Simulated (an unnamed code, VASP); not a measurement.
SrTe in VASP and in the unnamed code

```
Te Sr
1.0
     4.08792    0.00000    0.00000
     0.00000    4.08792    0.00000
     0.00000    0.00000    4.08792
Te Sr
1 1
Cartesian
  2.0440 2.0440 2.0440
  0.0000 0.0000 0.0000
```

Alike in both runs: task single point; functional RPBE; k mesh 7 × 7 × 7; occupations gaussian, width 0.02 eV; no spin polarisation.

```csv
,VASP,unnamed code
version,VASP 6.6.1,unnamed code
potentials or method,"VASP PAW PBE potentials, release 64 (Te, Sr_sv), cutoff 500 eV","all-electron LAPW, scalar-relativistic"
```

VASP gave:

```
gap on the k mesh at the Fermi level (eV) : 0.97
least direct gap on the mesh (eV)         : 0.97
pressure (GPa)                            : 1.5
```

Which values does the unnamed code return?

gap on the k mesh at the Fermi level (eV): 0.98; least direct gap on the mesh (eV): 0.98; pressure (GPa): 1.4.

VASP's potentials were made for PBE, not for RPBE. The unnamed code ran all-electron here, and VASP with PAW potentials.

Spin-orbit coupling is off throughout.

How long it took:

|  | VASP | unnamed code |
| --- | --- | --- |
| wall time | not given | 6 s |
| run on | 1 core | 1 thread |
| processor | Intel Xeon Platinum 8375C (Ice Lake) | Intel Xeon at 2.7 GHz |
| launch command | `mpirun -np 1 vasp_std > vasp.out` | `dft run input.yaml --threads 1 --pin off --max-ram 3072MiB --backend cpu --events-out ev --progress --plain --runs-dir out` |

Each time is that of a single run on a host shared with other jobs, which can slow it. A time includes anything else that the run computed. The unnamed code was a development build.
